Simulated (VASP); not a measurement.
A run of VASP 6.6.1:

Contents of INCAR:

```
  ALGO = Normal
  DIPOL = 0.5 0.5 0.365
  EDIFF = 1E-6
  ENCUT = 400
  GGA = PE
  GGA_COMPAT = False
  IDIPOL = 3
  ISIF = 2
  ISMEAR = 0
  IVDW = 12
  LASPH = True
  LCHARG = False
  LDIPOL = True
  LREAL = False
  LWAVE = False
  NBANDS = 16
  NELM = 120
  NELMDL = -8
  PREC = Accurate
  SIGMA = 0.05
```

The input KPOINTS:

```
k-points
0
Gamma
  9 9 1
```

POSCAR

```
AlP
1.0
    3.9268568308      0.0000000000      0.0000000000
   -1.9634284154      3.4007577725      0.0000000000
    0.0000000000      0.0000000000     17.5035491357
Al P
2 2
Direct
    0.3333333333      0.6666666667      0.2570907172
    0.3333333333      0.6666666667      0.4725769902
    0.6666666667      0.3333333333      0.2571921005
    0.6666666667      0.3333333333      0.4726783735
```

Potentials or basis: VASP PAW PBE potentials, release 64 (Al, P).

The run is started by

```console
$ cat potpaw_PBE.64/Al/POTCAR potpaw_PBE.64/P/POTCAR > POTCAR
$ mpirun -np 1 vasp_std > vasp.out
```

Hardware: 1 thread of Intel(R) Xeon(R) Processor (Emerald Rapids), on a shared host.

Q: Estimate the wall time of this run.

A: Wall time 76 s on 1 thread of Intel(R) Xeon(R) Processor (Emerald Rapids), with other jobs on the host, peak memory 0.29 GiB. Counts: scf iterations 23, k points 12.
